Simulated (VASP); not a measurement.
MnSi:

```
CELL_PARAMETERS angstrom
2.98743 0.00000 0.00000
0.00000 2.98743 0.00000
0.00000 0.00000 2.98743
ATOMIC_POSITIONS crystal
Mn 0.50000 0.50000 0.50000
Si 0.00000 0.00000 0.00000
```

- Program: VASP 6.6.1
- Task: relaxation of cell and atoms
- Functional: HSE06
- Potentials or basis: VASP PAW PBE potentials, release 64 (Mn_pv, Si)
- Cutoff: 600 eV
- k mesh: 5 × 5 × 5
- Occupations: fermi-dirac, width 0.05 eV
- Spin: collinear spin, ferromagnetic start
- Starting moments: [4.0, 0.0] μB

At the start: pressure 8.5 GPa; volume 13.33 Å³/atom.

Problem. Where does the relaxation end?

Solution. Over 5 steps the energy falls by 44.4 meV/atom and the volume is 15.18 Å³/atom (+13.9 %); space group Pm-3m (No. 221, to 0.1 Å) before and after; moment 3.88 μB per cell.

The path:
| step | energy change (eV) | largest force (eV/Å) | pressure (GPa) | volume (Å³) |
| --- | --- | --- | --- | --- |
| 1 | 0.0000 | 0.0000 | 8.48 | 26.66 |
| 2 | -0.0809 | 0.0000 | 3.04 | 29.48 |
| 3 | -0.0789 | 0.0000 | -2.84 | 31.43 |
| 4 | -0.0888 | 0.0000 | -0.24 | 30.45 |
| 5 | -0.0888 | 0.0000 | 0.03 | 30.37 |

Final structure:
```
Mn Si
1.0
     3.11982    0.00000    0.00000
     0.00000    3.11982    0.00000
     0.00000    0.00000    3.11982
Mn Si
1 1
Direct
  0.50000 0.50000 0.50000
  0.00000 0.00000 0.00000
```

Caveat: the k points lie up to 0.40 Å⁻¹ apart in the final cell; the PAW data sets were made with another functional, which shifts forces and pressure a little.

Timing: the HSE06 cell relaxation behind this (2 atoms in its input) took 19 min (wall time) on 4 MPI ranks of virtual AMD Turin. The command was `mpirun -np 4 vasp_std > vasp.out`. The host was shared with other jobs, which can slow a run.
